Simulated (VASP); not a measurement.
Runs of VASP 6.6.1 on TaVN2. The structure is that of space group P4/mmm (No. 123), or close to it. The cells are those of the table. 

| task | level | potentials or basis | cell | cutoff (eV) | gap on the mesh (eV) | pressure (GPa) | moment (μB) |
| --- | --- | --- | --- | --- | --- | --- | --- |
| single point | BLYP | VASP PAW PBE potentials, release 64 (Ta_pv, V_sv, N) | a = 3.086, b = 3.086, c = 4.346 Å, 4 atoms | 520 | none | 1.3 | (a) |
| relaxation of cell and atoms | PBE | VASP PAW PBE potentials, release 64 (Ta_pv, V_sv, N) | relaxed from a = 3.050, b = 3.050, c = 4.296 Å, 4 atoms | 600 | none | 0.0 | 1.14 |
| single point | LDA | VASP PAW LDA potentials, release 64 (Ta_pv, V_sv, N) | a = 3.050, b = 3.050, c = 4.296 Å, 4 atoms | 520 | none | (b) | 0.00 |
| single point | LDA | VASP PAW LDA potentials, release 64 (Ta_sv_GW, V_sv, N) | a = 2.988, b = 2.988, c = 4.208 Å, 4 atoms | 700 | none | 1.8 | 0.00 |
| single point | PBE | VASP PAW PBE potentials, release 64 (Ta_pv, V_sv, N) | a = 3.050, b = 3.050, c = 4.296 Å, 4 atoms | 520 | none | -0.1 | 1.14 |

Alike in all rows: spin collinear, ferromagnetic start; k mesh 9 × 9 × 6; smearing fermi-dirac 0.05 eV.

Task: Fill in the values left out.

Result: (a) 1.33; (b) -18.0.

Caveats: spin-orbit coupling is left out, which moves the levels of the heavy elements; the moments typed at the start vanished in this run (at least some runs); the PAW data sets were made with another functional, which shifts forces and pressure a little (at least some runs); the cell stands under tension (at least some runs).

A k mesh can miss the band edges, and the runs leave out spin-orbit coupling on Ta.

A gap of «none» marks levels without a gap at the run's occupations.

The runs don't all hold the same shells in valence.

Wall times with 4 atoms in the input: BLYP single point, 86 s; PBE single point, 2.1 min; LDA single point (2 runs), 1.7 to 3.4 min each; PBE cell relaxation, 7.4 min. They ran on one MPI rank of various AMD EPYC and Intel Xeon processors. Launch command: `mpirun -np 1 vasp_std > vasp.out`. This isn't a like-for-like benchmark. The hosts were shared, so the times are rough.
